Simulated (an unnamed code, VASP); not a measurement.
## One calculation of BaTa3O2, two programs

```xyz
6
Lattice="4.5930 0.0000 0.0000 0.0000 4.5930 0.0000 0.0000 0.0000 5.2081" Properties=species:S:1:pos:R:3 pbc="T T T"
Ba    0.0000    0.0000    0.0000
Ta    2.2965    2.2965    0.0000
Ta    0.0000    2.2965    2.7457
Ta    2.2965    0.0000    2.4624
O     0.0000    2.2965    4.6975
O     2.2965    0.0000    0.5106
```

Change from the starting cell: species swapped into the Hf2CuSb3 type (P-4m2, No. 115).

Alike in both runs: task relaxation of cell and atoms; functional PBE; k mesh 8 × 8 × 8; occupations gaussian, width 0.1 eV; no spin polarisation.

|  | VASP | unnamed code |
| --- | --- | --- |
| version | VASP 6.6.1 | unnamed code |
| potentials or method | VASP PAW PBE potentials, release 64 (Ba_sv, Ta_sv_GW, O) | scalar-relativistic, plane waves, PAW |
| plane-wave cutoff (eV) | 700 | 420 |
| valence electrons in the cell | 61 | 61 |

|  | VASP | unnamed code | unnamed code less VASP |
| --- | --- | --- | --- |
| gap on the k mesh at the Fermi level, each at its own relaxed structure (eV) | none | none | - |
| relaxed volume (Å³/atom) | 18.53 | 18.25 | -0.282 |
| relaxed length of the cell vector where the two differ most in proportion (Å) | 4.638 | 4.601 | -0.0365 |

A gap of «none» marks a metal or a gap that the smearing closes.

Neither program's run includes spin-orbit coupling.

Run times:

|  | VASP | unnamed code |
| --- | --- | --- |
| wall time | not given | 9.7 min |
| run on | 1 core | 1 thread |
| processor | Intel Xeon Platinum 8488C (Sapphire Rapids) | Intel Xeon at 2.5 GHz (Skylake/Cascade Lake) |
| launch command | `mpirun -np 1 vasp_std > vasp.out` | `dft run input.yaml --threads 1 --pin off --max-ram 2560MiB --backend cpu --events-out ev --progress --plain --runs-dir out` |

Each run was timed once on a host shared with other jobs, which can slow it. The unnamed code's time covers its whole relaxation, of 8 steps. The unnamed code was a development build.
